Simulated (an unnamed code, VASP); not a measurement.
# One calculation of B3Pd, two programs

```xyz
8
Lattice="3.3220 0.0000 0.0000 0.0000 3.3220 0.0000 0.0000 0.0000 8.5129" Properties=species:S:1:pos:R:3 pbc="T T T"
B     2.2218    2.2218    0.0000
B     1.1003    1.1003    0.0000
B     1.1003    2.2218    4.2564
B     2.2218    1.1003    4.2564
B     0.0000    0.0000    0.0000
B     0.0000    0.0000    4.2564
Pd    0.0000    0.0000    2.1282
Pd    0.0000    0.0000    6.3847
```

Alike in both runs: functional PBE; k mesh 5 × 5 × 3; occupations gaussian, width 0.2 eV; no spin polarisation.

The unnamed code relaxed the structure, and its values are those at the end. VASP's run is a single point on that final structure, the one shown.

|  | VASP | unnamed code |
| --- | --- | --- |
| version | VASP 6.6.1 | unnamed code |
| potentials or method | VASP PAW PBE potentials, release 64 (B, Pd) | scalar-relativistic, plane waves, PAW |
| plane-wave cutoff (eV) | 500 | 420 |
| valence electrons in the cell | 38 | 54 |

```tsv
	VASP	unnamed code	unnamed code less VASP
gap on the k mesh at the Fermi level (eV)	none	none	-
pressure (GPa)	-0.1	-0.1	+0.01
rms of the force components (eV/Å)	0.039	0.038	-0.0009
```

A gap of «none» marks a metal or a gap that the smearing closes. VASP's potentials hold 38 valence electrons a cell and the unnamed code's 54, so a difference there can come from the potentials and not from the codes.

The k mesh is coarse, so the values compare programs but aren't converged.

Run times:

|  | unnamed code | VASP |
| --- | --- | --- |
| wall time | 34 s | not given |
| run on | 1 thread | 1 core |
| processor | Arm Neoverse V2 | Intel Xeon 8259CL |
| launch command | `dft run input.yaml --threads 1 --pin off --max-ram 2560MiB --backend cpu --events-out ev --progress --plain --runs-dir out` | `mpirun -np 1 vasp_std > vasp.out` |

Each run was timed once on a shared host, so it is rough. The unnamed code's time covers its whole relaxation, of 13 steps. The unnamed code was a development build. These times show the scale of the cost.
